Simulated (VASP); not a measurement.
Write the native input for VASP 6.6.1 that does the following.

* Task: single point
* Functional: PBE
* Potentials or basis: VASP PAW PBE potentials, release 64 (C)
* Cutoff: 600 eV
* k mesh: 6 × 6 × 6
* Occupations: gaussian, width 0.01 eV
* Spin: no spin polarisation
* Dipole correction: no
* Further INCAR settings: ALGO = Normal; EDIFF = 1e-06; NBANDS = 11

The structure of C lies in POSCAR:

```
C
1.0
    0.0000000000      1.7801241411      1.7801241411
    1.7801241411      0.0000000000      1.7801241411
    1.7801241411      1.7801241411      0.0000000000
C
2
Direct
    0.0000000000      0.0000000000      0.0000000000
    0.2500000000      0.2500000000      0.2500000000
```

The input as run:

INCAR

```
ALGO     = Normal         # electronic algorithm
EDIFF    = 1E-6           # SCF threshold, eV
ENCUT    = 600            # plane-wave cutoff, eV
GGA      = PE             # functional
GGA_COMPAT= False        
ISIF     = 2              # what is computed and relaxed
ISMEAR   = 0              # smearing method
LASPH    = True           # aspherical terms in the spheres
LCHARG   = False          # write CHGCAR
LREAL    = False          # projectors in reciprocal space
LWAVE    = False          # write WAVECAR
NBANDS   = 11             # bands
NELM     = 120            # most SCF steps
PREC     = Accurate       # precision mode
SIGMA    = 0.01           # smearing width, eV
```

KPOINTS

```
k-points
0
Gamma
  6 6 6
```

Potentials or basis: VASP PAW PBE potentials, release 64 (C).

Run with:

```console
$ cat potpaw_PBE.64/C/POTCAR > POTCAR
$ mpirun -np 1 vasp_std > vasp.out
```

Results of the run:

```
Pressure               : 4.3 GPa
Band gap on the k mesh : 4.16 eV, indirect (least direct gap 5.60 eV)
```

Caveat: the k points lie up to 0.51 Å⁻¹ apart.

Wall time 4.8 s on 1 thread of Intel Xeon 8259CL, with other jobs on the host, peak memory 0.11 GiB.
